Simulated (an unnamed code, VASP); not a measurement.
**SnSe: VASP beside the unnamed code**

```
Sn Se
1.0
     4.15677    0.00000    0.00000
     0.00000    4.15677    0.00000
     0.00000    0.00000   11.32041
Sn Se
2 2
Direct
  0.50000 0.00000 0.37223
  0.00000 0.50000 0.62777
  0.50000 0.00000 0.61604
  0.00000 0.50000 0.38396
```

Change from the starting cell: strain -0.030 along x and y, +0.030 along z, atoms carried along.

Alike in both runs: task single point; functional r2SCAN; k mesh 6 × 6 × 4; occupations gaussian, width 0.05 eV; no spin polarisation.

|  | VASP | unnamed code |
| --- | --- | --- |
| version | VASP 6.6.1 | unnamed code |
| potentials or method | VASP PAW PBE potentials, release 64 (Sn_d, Se) | scalar-relativistic, plane waves, PAW |
| plane-wave cutoff (eV) | 520 | 500 |
| valence electrons in the cell | 40 | 60 |

```csv
,VASP,unnamed code,unnamed code less VASP
gap on the k mesh at the Fermi level (eV),1.35,1.35,+0.006
least direct gap on the mesh (eV),1.79,1.79,+0.004
rms of the force components (eV/Å),0.127,0.134,+0.0067
```

VASP's potentials were made for PBE, not for r2SCAN. Atom by atom the forces differ by 0.007 eV/Å (rms over components). VASP's potentials hold 40 valence electrons a cell and the unnamed code's 60, so a difference there can come from the potentials and not from the codes.

Run times:

- unnamed code: 7 s of wall time on 1 thread of an AMD EPYC 9R45 (Zen 5), started by `dft run input.yaml --threads 1 --pin off --max-ram 2560MiB --backend cpu --events-out ev --progress --plain --runs-dir out`.

Each time is that of a single run on a shared host, so it is rough. A run may also have computed things that aren't shown. The unnamed code was a development build. These times show the scale of the cost.
